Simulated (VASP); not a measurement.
# Y (Pm-3m) in VASP: single point with PBEsol

Aim: the single point of Y with PBEsol.

All numbers are computed with VASP 6.6.1; they aren't measurements. Logs are shortened: lines on timing, memory, paths and dates and some standing lists are left out, and cuts for length are marked.

## Step 1: The cell of the first run

The structure is cubic, space group Pm-3m (No. 221). The conventional cell has a = 4.255 Å, b = 4.255 Å, c = 4.255 Å, α = 90.00°, β = 90.00°, γ = 90.00°. Y (site symmetry m-3m) has 6 Y at 4.26 Å within 5.6 Å.

## Step 2: Single point, PBEsol

The input, INCAR:

```
SYSTEM = Y
ALGO     = Normal         ! electronic algorithm
EDIFF    = 1E-6           ! SCF threshold, eV
ENCUT    = 500            ! plane-wave cutoff, eV
GGA      = PS             ! functional
GGA_COMPAT= .False.      
ISIF     = 2              ! what is computed and relaxed
ISMEAR   = -1             ! smearing method
LASPH    = .True.         ! aspherical terms in the spheres
LCHARG   = .True.         ! write CHGCAR
LELF     = .True.         ! ELF
LREAL    = .False.        ! projectors in reciprocal space
LVHAR    = .True.       
LWAVE    = .False.        ! write WAVECAR
NBANDS   = 12             ! bands
NELM     = 120            ! most SCF steps
PREC     = Accurate       ! precision mode
SIGMA    = 0.1            ! smearing width, eV
```

The input, KPOINTS:

```
k-points
0
Gamma
  6 6 6
  0 0 0
```

The input, POSCAR:

```
Y
1.0
    4.2550579700      0.0000000000      0.0000000000
    0.0000000000      4.2550579700      0.0000000000
    0.0000000000      0.0000000000      4.2550579700
Y
1
Direct
    0.0000000000      0.0000000000      0.0000000000
```

Potentials or basis: VASP PAW PBE potentials, release 64 (Y_sv).

Started as:

```sh
cat potpaw_PBE.64/Y_sv/POTCAR > POTCAR
mpirun -np 1 vasp_std > vasp.out
```

OUTCAR:

```text
SYSTEM = Y
   EDIFF = 1E-6
   ENCUT = 500
   GGA = PS
   ISIF = 2
   ISMEAR = -1
   LASPH = .True.
   LREAL = .False.
   NELM = 120
   PREC = Accurate

 ion  position               nearest neighbor table
   1  0.000  0.000  0.000-

  LATTYP: Found a simple cubic cell.
 ALAT       =     4.2550579700

  Lattice vectors:

 A1 = (   4.2550579700,   0.0000000000,   0.0000000000)
 A2 = (   0.0000000000,   4.2550579700,   0.0000000000)
 A3 = (   0.0000000000,   0.0000000000,   4.2550579700)

Analysis of symmetry for initial positions (statically):
=====================================================================
 Subroutine PRICEL returns:
 Original cell was already a primitive cell.

 Routine SETGRP: Setting up the symmetry group for a
 simple cubic supercell.

 Subroutine GETGRP returns: Found 48 space group operations
 (whereof 48 operations were pure point group operations)
 out of a pool of 48 trial point group operations.

The static configuration has the point symmetry O_h .

Analysis of symmetry for dynamics (positions and initial velocities):
=====================================================================
 Subroutine PRICEL returns:
 Original cell was already a primitive cell.

 Routine SETGRP: Setting up the symmetry group for a
 simple cubic supercell.

 Subroutine GETGRP returns: Found 48 space group operations
 (whereof 48 operations were pure point group operations)
 out of a pool of 48 trial point group operations.

The dynamic configuration has the point symmetry O_h .

 Subroutine INISYM returns: Found 48 space group operations
 (whereof 48 operations are pure point group operations),
 and found     1 'primitive' translations

----------------------------------------------------------------------------------------

                                     Primitive cell

  volume of cell :      77.0400

  direct lattice vectors                    reciprocal lattice vectors
     4.255057970  0.000000000  0.000000000     0.235014424  0.000000000  0.000000000
     0.000000000  4.255057970  0.000000000     0.000000000  0.235014424  0.000000000
     0.000000000  0.000000000  4.255057970     0.000000000  0.000000000  0.235014424

  length of vectors
[... 76 lines left out ...]
   LREAL  =      F    real-space projection
   EDIFFG = 0.1E-04   stopping-criterion for IOM
   NSW    =      0    number of steps for IOM
   IBRION =     -1    ionic relax: 0-MD 1-quasi-New 2-CG
   NFREE  =      0    steps in history (QN), initial steepest desc. (CG)
   ISIF   =      2    stress and relaxation
   ISYM   =      2    0-nonsym 1-usesym 2-fastsym
   POTIM  = 0.5000    time-step for ionic-motion
   TEBEG  =    0.0;   TEEND  =   0.0 temperature during run
   PSTRESS=    0.0 pullay stress
   NELECT =      11.0000    total number of electrons
   NUPDOWN=      -1.0000    fix difference up-down
   EMIN   =  10.00;   EMAX   =-10.00  energy-range for DOS
   EFERMI =   0.00;   METHOD = LEGACY
   ISMEAR =    -1;   SIGMA  =   0.10  broadening in eV -4-tet -1-fermi 0-gaus
   EFERMI_NEDOS =   21; number of points for ismear=-14 and -15
   IALGO  =     38    algorithm
   IMIX   =      4    mixing-type and parameters
     AMIX     =   0.40;   BMIX     =  1.00
     AMIX_MAG =   1.60;   BMIX_MAG =  1.00
  volume/ion in A,a.u.               =      77.04       519.89
  Fermi-wavevector in a.u.,A,eV,Ry     =   0.855658  1.616959  9.961515  0.732151
  Thomas-Fermi vector in A             =   1.972441
   LORBIT       =      0    0 simple, 1 ext, 2 COOP (PROOUT), +10 PAW based schemes
   GGA     = PS    functional components
   LHFCALC =     F    Hartree Fock is set to
   AEXX    =    0.0000 exact exchange contribution
   IVDW    =     0    specifies the selected vdW correction
   LEPSILON=     F    determine dielectric tensor
   LRPA    =     F    only Hartree local field effects (RPA)
 non-spin polarized calculation
  energy-cutoff  :      500.00
  volume of cell :       77.04
 maximum number of plane-waves:      1980
 NGX is ok and might be reduce to    32
   NGX = 15   NGY = 15   NGZ = 15

 number of electron      11.0000002 magnetization

 Free energy of the ion-electron system (eV)
  ---------------------------------------------------
  ext. energy  EPLUGINS =         0.00000000
  ---------------------------------------------------
  free energy    TOTEN  =        -4.56116992 eV

  energy without entropy =       -4.42102720  energy(sigma->0) =       -4.49109856

 E-fermi :  -0.2464     XC(G=0):  -6.6522

 val. band max:       -0.2604592641   @ k =   0.1667   0.0000   0.0000
 cond. band min:      -0.2334923402   @ k =   0.1667   0.1667   0.0000
 fundamental gap:      0.0269669240
 Fermi energy:        -0.2464386737

 k-point     1 :       0.0000    0.0000    0.0000
  band No.  band energies     occupation
      1     -44.8219      2.00000
      2     -24.6898      2.00000
      3     -24.6898      2.00000
      4     -24.6898      2.00000
      5      -3.3422      2.00000
      6      -0.3637      1.52716
      7      -0.3637      1.52716
      8       1.7761      0.00000
      9       1.7761      0.00000
     10       1.7761      0.00000
     11       5.4510      0.00000
     12       5.4510      0.00000
[... 271 lines left out ...]
 k-point    20 :       0.5000    0.5000    0.5000
  band No.  band energies     occupation
      1     -44.8166      2.00000
      2     -24.7247      2.00000
      3     -24.7247      2.00000
      4     -24.7247      2.00000
      5      -0.1433      0.52544
      6      -0.1433      0.52544
      7      -0.1433      0.52544
      8       2.3006      0.00000
      9       2.3006      0.00000
     10       2.8217      0.00000
     11       2.8217      0.00000
     12       2.8217      0.00000

------------------------ aborting loop because EDIFF is reached ----------------------------------------

  FORCE on cell =-STRESS in cart. coord.  units (eV):
  Direction    XX          YY          ZZ          XY          YZ          ZX
  --------------------------------------------------------------------------------------
  -------------------------------------------------------------------------------------
  Total       -2.7665801     -2.7665801     -2.7665801     -0.0000000      0.0000000     -0.0000000
  in kB      -57.5356983    -57.5356983    -57.5356983     -0.0000000      0.0000000     -0.0000000
  external PRESSURE =     -57.5356983 kB  Pullay stress =       0.0000000 kB

 VOLUME and BASIS-vectors are now :
 -----------------------------------------------------------------------------
  energy-cutoff  :      500.00
  volume of cell :       77.04
      direct lattice vectors                 reciprocal lattice vectors
     4.255057970  0.000000000  0.000000000     0.235014424  0.000000000  0.000000000
     0.000000000  4.255057970  0.000000000     0.000000000  0.235014424  0.000000000
     0.000000000  0.000000000  4.255057970     0.000000000  0.000000000  0.235014424

 POSITION                                       TOTAL-FORCE (eV/Angst)
 -----------------------------------------------------------------------------------
      0.00000      0.00000      0.00000         0.000000      0.000000      0.000000
 -----------------------------------------------------------------------------------
    total drift:                                0.000000      0.000000      0.000000

  FREE ENERGIE OF THE ION-ELECTRON SYSTEM (eV)
  ---------------------------------------------------
  free  energy   TOTEN  =        -4.5611699205 eV

  energy  without entropy=       -4.4210271977  energy(sigma->0) =       -4.49109856
```

OSZICAR:

```text
N       E                     dE             d eps       ncg     rms          rms(c)
DAV:   1     0.217013925350E+02    0.21701E+02   -0.47784E+03   480   0.705E+02
DAV:   2    -0.343754246499E+01   -0.25139E+02   -0.24459E+02   556   0.138E+02
DAV:   3    -0.504969844747E+01   -0.16122E+01   -0.15692E+01   736   0.206E+01
DAV:   4    -0.516755110375E+01   -0.11785E+00   -0.11764E+00   652   0.502E+00
DAV:   5    -0.516888276994E+01   -0.13317E-02   -0.13314E-02   712   0.528E-01    0.115E+01
DAV:   6    -0.466094239133E+01    0.50794E+00   -0.57156E-01   512   0.373E+00    0.704E+00
DAV:   7    -0.457155944934E+01    0.89383E-01   -0.74107E-01   520   0.364E+00    0.924E-01
DAV:   8    -0.456988644384E+01    0.16730E-02   -0.17287E-01   504   0.232E+00    0.102E+00
DAV:   9    -0.456187358009E+01    0.80129E-02   -0.14457E-02   520   0.698E-01    0.216E-01
DAV:  10    -0.456139314022E+01    0.48044E-03   -0.74504E-03   552   0.465E-01    0.942E-02
DAV:  11    -0.456117208812E+01    0.22105E-03   -0.96472E-04   548   0.181E-01    0.134E-02
DAV:  12    -0.456117006282E+01    0.20253E-05   -0.22541E-05   732   0.294E-02    0.794E-03
DAV:  13    -0.456116992046E+01    0.14237E-06   -0.32009E-06   652   0.878E-03
   1 F= -.45611699E+01 E0= -.44910986E+01  d E =-.140143E+00
```

stdout:

```text
POSCAR found type information on POSCAR Y
 POSCAR found :  1 types and       1 ions
 scaLAPACK will be used
 -----------------------------------------------------------------------------
|                                                                             |
|                                                                             |
|     You enforced a specific xc type in the INCAR file but a different       |
|     I HOPE YOU KNOW WHAT YOU ARE DOING!                                     |
|                                                                             |
 -----------------------------------------------------------------------------

 LDA part: xc-table for (Slater+PW92), standard interpolation
 POSCAR, INCAR and KPOINTS ok, starting setup
 FFT: planning ... GRIDC
 FFT: planning ... GRID_SOFT
 FFT: planning ... GRID
 WAVECAR not read
 entering main loop
```

It took 6.7 s on 1 thread of Intel Xeon 6975P-C (Granite Rapids), shared host; peak memory 0.18 GiB.

What came out:

| Property | Result |
| --- | --- |
| Free energy | -4.5612 eV |
| Pressure | -5.8 GPa |

Caveat: the PAW data sets were made with another functional, which shifts forces and pressure a little.
